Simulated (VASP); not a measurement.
# Nb (Im-3m) in VASP: relaxation of cell and atoms with PBE+D3(BJ)

Aim: the relaxation of cell and atoms of Nb with PBE+D3(BJ).

Program: VASP 6.6.1. These are calculated values, not measurements. Logs are shortened: lines on timing, memory, paths and dates and some standing lists are left out, and cuts for length are marked.

### Step 1. The cell of the first run

The structure is cubic, space group Im-3m (No. 229). Conventional cell: a = 3.318 Å, b = 3.318 Å, c = 3.318 Å, α = 90.00°, β = 90.00°, γ = 90.00°. Within 3.8 Å of Nb (site symmetry m-3m) lie 14 Nb at 2.87 to 3.32 Å.

### Step 2. Relaxation of cell and atoms, PBE+D3(BJ)

The input, INCAR:

```
SYSTEM = Nb
PREC = Accurate
ENCUT = 500
EDIFF = 1E-7
ISMEAR = 0
SIGMA = 0.1
LREAL = .False.
LASPH = .True.
NELM = 120
ALGO = Normal
ISIF = 3
LWAVE = .False.
LCHARG = .False.
GGA = PE
IVDW = 12
IBRION = 2
NSW = 100
EDIFFG = -0.002
GGA_COMPAT = .False.
NELMIN = 4
```

The input, KPOINTS:

```
regular mesh
0
Gamma
  18 18 18
  0 0 0
```

The input, POSCAR:

```
Nb
1.0
   -1.6588161900      1.6588161900      1.6588161900
    1.6588161900     -1.6588161900      1.6588161900
    1.6588161900      1.6588161900     -1.6588161900
Nb
1
Direct
    0.0000000000      0.0000000000      0.0000000000
```

Potentials or basis: VASP PAW PBE potentials, release 64 (Nb_sv).

The run is started by

```bash
cat potpaw_PBE.64/Nb_sv/POTCAR > POTCAR
mpirun -np 1 vasp_std > vasp.out
```

OUTCAR:

```text
SYSTEM = Nb
   PREC = Accurate
   ENCUT = 500
   EDIFF = 1E-7
   ISMEAR = 0
   LREAL = .False.
   LASPH = .True.
   NELM = 120
   ISIF = 3
   GGA = PE
   IVDW = 12
   IBRION = 2
   NSW = 100
   EDIFFG = -0.002
   NELMIN = 4
 IVDW          = 12

 ion  position               nearest neighbor table
   1  0.000  0.000  0.000-

  LATTYP: Found a body centered cubic cell.
 ALAT       =     3.3176323800

  Lattice vectors:

 A1 = (  -1.6588161900,   1.6588161900,   1.6588161900)
 A2 = (   1.6588161900,  -1.6588161900,   1.6588161900)
 A3 = (   1.6588161900,   1.6588161900,  -1.6588161900)

Analysis of symmetry for initial positions (statically):
=====================================================================
 Subroutine PRICEL returns:
 Original cell was already a primitive cell.

 Routine SETGRP: Setting up the symmetry group for a
 body centered cubic supercell.

 Subroutine GETGRP returns: Found 48 space group operations
 (whereof 48 operations were pure point group operations)
 out of a pool of 48 trial point group operations.

The static configuration has the point symmetry O_h .

Analysis of symmetry for dynamics (positions and initial velocities):
=====================================================================
 Subroutine PRICEL returns:
 Original cell was already a primitive cell.

 Routine SETGRP: Setting up the symmetry group for a
 body centered cubic supercell.

 Subroutine GETGRP returns: Found 48 space group operations
 (whereof 48 operations were pure point group operations)
 out of a pool of 48 trial point group operations.

The dynamic configuration has the point symmetry O_h .

 Subroutine INISYM returns: Found 48 space group operations
 (whereof 48 operations are pure point group operations),
 and found     1 'primitive' translations

----------------------------------------------------------------------------------------

                                     Primitive cell

  volume of cell :      18.2581

  direct lattice vectors                    reciprocal lattice vectors
    -1.658816190  1.658816190  1.658816190     0.000000000  0.301419773  0.301419773
     1.658816190 -1.658816190  1.658816190     0.301419773  0.000000000  0.301419773
     1.658816190  1.658816190 -1.658816190     0.301419773  0.301419773  0.000000000

  length of vectors
     2.873153921  2.873153921  2.873153921     0.426271931  0.426271931  0.426271931

  position of ions in fractional coordinates (direct lattice)
     0.000000000  0.000000000  0.000000000

  ion indices of the primitive-cell ions
   primitive index   ion index
                 1           1

----------------------------------------------------------------------------------------

 KPOINTS: regular mesh

Automatic generation of k-mesh.
 Grid dimensions read from file:
 generate k-points for:   18   18   18

 Generating k-lattice:

  Cartesian coordinates                     Fractional coordinates (reciprocal lattice)
     0.000000000  0.016745543  0.016745543     0.055555556  0.000000000  0.000000000
     0.016745543  0.000000000  0.016745543     0.000000000  0.055555556  0.000000000
     0.016745543  0.016745543  0.000000000     0.000000000  0.000000000  0.055555556

  Length of vectors
     0.023681774  0.023681774  0.023681774

  Shift w.r.t. Gamma in fractional coordinates (k-lattice)
     0.000000000  0.000000000  0.000000000

 Subroutine IBZKPT returns following result:
 ===========================================

 Found    195 irreducible k-points:

 Following reciprocal coordinates:
            Coordinates               Weight
  0.000000  0.000000  0.000000      1.000000
  0.055556  0.000000  0.000000     12.000000
  0.111111  0.000000  0.000000     12.000000
  0.166667  0.000000  0.000000     12.000000
  0.222222  0.000000  0.000000     12.000000
  0.277778  0.000000  0.000000     12.000000
[... 16 lines left out ...]
  0.333333  0.111111  0.000000     48.000000
  0.388889  0.111111  0.000000     48.000000
 [... further k-points ...]
   k-points           NKPTS =    195   k-points in BZ     NKDIM =    195   number of bands    NBANDS=     10
   number of dos      NEDOS =    301   number of ions     NIONS =      1
   total plane-waves  NPLWV =  13824
   dimension x,y,z NGX =    24 NGY =   24 NGZ =   24
   dimension x,y,z NGXF=    48 NGYF=   48 NGZF=   48
   ions per type =               1
   NGX,Y,Z   is equivalent  to a cutoff of  13.89, 13.89, 13.89 a.u.
   NGXF,Y,Z  is equivalent  to a cutoff of  27.77, 27.77, 27.77 a.u.
 SYSTEM =  Nb
   PREC   = accura    normal or accurate (medium, high low for compatibility)
   ISTART =      0    job   : 0-new  1-cont  2-samecut
   ICHARG =      2    charge: 1-file 2-atom 10-const
   ISPIN  =      1    spin polarized calculation?
   LNONCOLLINEAR =      F non collinear calculations
   LSORBIT =      F    spin-orbit coupling
   LASPH  =      T    aspherical Exc in radial PAW
   ENCUT  =  500.0 eV  36.75 Ry    6.06 a.u.   5.24  5.24  5.24*2*pi/ulx,y,z
   NELM   =    120;   NELMIN=  4; NELMDL= -5     # of ELM steps
   EDIFF  = 0.1E-06   stopping-criterion for ELM
   LREAL  =      F    real-space projection
   EDIFFG = -.2E-02   stopping-criterion for IOM
   NSW    =    100    number of steps for IOM
   IBRION =      2    ionic relax: 0-MD 1-quasi-New 2-CG
   NFREE  =      1    steps in history (QN), initial steepest desc. (CG)
   ISIF   =      3    stress and relaxation
   ISYM   =      2    0-nonsym 1-usesym 2-fastsym
   POTIM  = 0.5000    time-step for ionic-motion
   TEBEG  =    0.0;   TEEND  =   0.0 temperature during run
   PSTRESS=    0.0 pullay stress
   NELECT =      13.0000    total number of electrons
   NUPDOWN=      -1.0000    fix difference up-down
   EMIN   =  10.00;   EMAX   =-10.00  energy-range for DOS
   EFERMI =   0.00;   METHOD = LEGACY
   ISMEAR =     0;   SIGMA  =   0.10  broadening in eV -4-tet -1-fermi 0-gaus
   EFERMI_NEDOS =   21; number of points for ismear=-14 and -15
   IALGO  =     38    algorithm
   IMIX   =      4    mixing-type and parameters
     AMIX     =   0.40;   BMIX     =  1.00
     AMIX_MAG =   1.60;   BMIX_MAG =  1.00
  volume/ion in A,a.u.               =      18.26       123.21
  Fermi-wavevector in a.u.,A,eV,Ry     =   1.461855  2.762506 29.075930  2.137021
  Thomas-Fermi vector in A             =   2.578137
   LORBIT       =      0    0 simple, 1 ext, 2 COOP (PROOUT), +10 PAW based schemes
   GGA     = PE    functional components
   LHFCALC =     F    Hartree Fock is set to
   AEXX    =    0.0000 exact exchange contribution
   IVDW    =    12    specifies the selected vdW correction
   LEPSILON=     F    determine dielectric tensor
   LRPA    =     F    only Hartree local field effects (RPA)
 conjugate gradient relaxation of ions
 non-spin polarized calculation
 Gauss-broadening in eV      SIGMA  =   0.10
  energy-cutoff  :      500.00
  volume of cell :       18.26
 maximum number of plane-waves:       478
 NGX is ok and might be reduce to    24

--------------------------------------- Ionic step        1  -------------------------------------------

 number of electron      12.9999999 magnetization

 Free energy of the ion-electron system (eV)
  ---------------------------------------------------
  ext. energy  EPLUGINS =         0.00000000
  ---------------------------------------------------
  free energy    TOTEN  =       -10.21925725 eV

  energy without entropy =      -10.21080720  energy(sigma->0) =      -10.21503222

------------------------ aborting loop because EDIFF is reached ----------------------------------------

 Edisp (eV)   -0.72530

 E8    (eV) :    -0.3521

  FORCE on cell =-STRESS in cart. coord.  units (eV):
  Direction    XX          YY          ZZ          XY          YZ          ZX
  --------------------------------------------------------------------------------------
  -------------------------------------------------------------------------------------
  Total      -0.91254    -0.91254    -0.91254     0.00000     0.00000    -0.00000
  in kB     -80.07658   -80.07658   -80.07658     0.00000     0.00000    -0.00000
  external pressure =      -80.08 kB  Pullay stress =        0.00 kB

 VOLUME and BASIS-vectors are now :
 -----------------------------------------------------------------------------
  energy-cutoff  :      500.00
  volume of cell :       18.26
      direct lattice vectors                 reciprocal lattice vectors
    -1.658816190  1.658816190  1.658816190     0.000000000  0.301419773  0.301419773
     1.658816190 -1.658816190  1.658816190     0.301419773  0.000000000  0.301419773
     1.658816190  1.658816190 -1.658816190     0.301419773  0.301419773  0.000000000
[... 196 lines left out ...]
 POSITION                                       TOTAL-FORCE (eV/Angst)
 -----------------------------------------------------------------------------------
      1.63301      1.63301      1.63301         0.000000     -0.000000      0.000000
 -----------------------------------------------------------------------------------
    total drift:                               -0.000000     -0.000000      0.000000

  FREE ENERGIE OF THE ION-ELECTRON SYSTEM (eV)
  ---------------------------------------------------
  free  energy   TOTEN  =       -10.9668692667 eV

  energy  without entropy=      -10.9590525733  energy(sigma->0) =      -10.96296092

--------------------------------------- Ionic step        7  -------------------------------------------

 number of electron      13.0000001 magnetization

 Free energy of the ion-electron system (eV)
  ---------------------------------------------------
  ext. energy  EPLUGINS =         0.00000000
  ---------------------------------------------------
  free energy    TOTEN  =       -10.20393658 eV

  energy without entropy =      -10.19613773  energy(sigma->0) =      -10.20003716

 E-fermi :  11.6608     XC(G=0): -12.6809

 val. band max:       11.6489449652   @ k =  -0.2222   0.3333   0.1111
 cond. band min:      11.6666540955   @ k =   0.3333   0.1667   0.1667
 fundamental gap:      0.0177091303
 Fermi energy:        11.6607804957

 k-point     1 :       0.0000    0.0000    0.0000
  band No.  band energies     occupation
      1     -42.6571      2.00000
      2     -17.8752      2.00000
      3     -17.8752      2.00000
      4     -17.8752      2.00000
      5       5.6644      2.00000
      6      12.0255      0.00000
      7      12.0255      0.00000
      8      12.0255      0.00000
      9      15.0518      0.00000
     10      15.0518      0.00000

 k-point     2 :       0.0556    0.0000    0.0000
  band No.  band energies     occupation
      1     -42.6488      2.00000
      2     -17.9247      2.00000
      3     -17.8901      2.00000
      4     -17.8756      2.00000
      5       5.7980      2.00000
      6      11.9419      0.00007
      7      12.0064      0.00000
      8      12.1533      0.00000
      9      14.9188      0.00000
     10      15.0513      0.00000
[... 274 lines left out ...]
 k-point    24 :       0.3889    0.1111    0.0000
  band No.  band energies     occupation
      1     -42.3750      2.00000
      2     -19.2919      2.00000
      3     -18.3929      2.00000
      4     -17.9560      2.00000
      5       8.2098      2.00000
      6      10.0512      2.00000
      7      12.8877      0.00000
      8      14.9493      0.00000
      9      16.0942      0.00000
     10      18.6987      0.00000

 [... further k-points ...]

------------------------ aborting loop because EDIFF is reached ----------------------------------------

 Edisp (eV)   -0.76295

 E8    (eV) :    -0.3707

  FORCE on cell =-STRESS in cart. coord.  units (eV):
  Direction    XX          YY          ZZ          XY          YZ          ZX
  --------------------------------------------------------------------------------------
  -------------------------------------------------------------------------------------
  Total       0.00039     0.00039     0.00039     0.00000    -0.00000    -0.00000
  in kB       0.03599     0.03599     0.03599     0.00000    -0.00000    -0.00000
  external pressure =        0.04 kB  Pullay stress =        0.00 kB

 VOLUME and BASIS-vectors are now :
 -----------------------------------------------------------------------------
  energy-cutoff  :      500.00
  volume of cell :       17.40
      direct lattice vectors                 reciprocal lattice vectors
    -1.632320093  1.632320093  1.632320093     0.000000000  0.306312470  0.306312470
     1.632320093 -1.632320093  1.632320093     0.306312470  0.000000000  0.306312470
     1.632320093  1.632320093 -1.632320093     0.306312470  0.306312470  0.000000000

 POSITION                                       TOTAL-FORCE (eV/Angst)
 -----------------------------------------------------------------------------------
      0.00000      0.00000      0.00000         0.000000      0.000000      0.000000
 -----------------------------------------------------------------------------------
    total drift:                                0.000000      0.000000      0.000000

  FREE ENERGIE OF THE ION-ELECTRON SYSTEM (eV)
  ---------------------------------------------------
  free  energy   TOTEN  =       -10.9668854214 eV

  energy  without entropy=      -10.9590865683  energy(sigma->0) =      -10.96298599

 reached required accuracy - stopping structural energy minimisation
```

Wall time 2.3 min (1 thread of Intel Xeon (Emerald Rapids), shared host); peak memory 0.19 GiB.

Results:

```yaml
Free_energy: -10.9669 eV
Relaxed_volume: 17.40 Å³/atom
Relaxed_cell: a = 2.827 Å, b = 2.827 Å, c = 2.827 Å, α = 109.47°, β = 109.47°, γ = 109.47°
Space_group_after_relaxing_to_0.1_Å: Im-3m (No. 229)
Energy_gained_by_relaxing: 22.3 meV/atom
Ionic_steps: 7
Pressure_after_relaxing: 0.0 GPa
Band_gap_on_the_k_mesh: zero (an odd number of electrons rules out a gap without spin polarisation)
Dispersion_energy_per_atom: -0.763 eV
```

The path:
```
step  energy change (eV)  largest force (eV/Å)  pressure (GPa)  volume (Å³)
   1              0.0000                0.0000           -8.01        18.26
   2              0.0545                0.0000           18.14        15.95
   3             -0.0223                0.0000           -0.23        17.42
   4             -0.0223                0.0000           -0.02        17.40
   5             -0.0223                0.0000            0.15        17.38
   6             -0.0223                0.0000           -0.23        17.42
   7             -0.0223                0.0000            0.00        17.40
```

Final structure:
```yaml
crystal:
  lattice:
    - [-1.63232, 1.63232, 1.63232]
    - [1.63232, -1.63232, 1.63232]
    - [1.63232, 1.63232, -1.63232]
  atoms:
    - { symbol: Nb, position: [0.00000, 0.00000, 0.00000] }
```

Levels at points of the mesh, in eV from the Fermi level:
```tsv
k point	band 3	band 4	band 5	band 6	band 7	band 8	band 9	band 10
(0.00, 0.00, 0.00)	-29.54	-29.54	-6.00	0.36	0.36	0.36	3.39	3.39
(0.50, 0.00, 0.00)	-30.01	-29.55	-3.86	-1.75	2.47	3.45	4.16	6.67
(0.50, 0.50, 0.50)	-30.56	-30.56	-3.92	-3.92	5.86	5.86	5.86	9.39
```
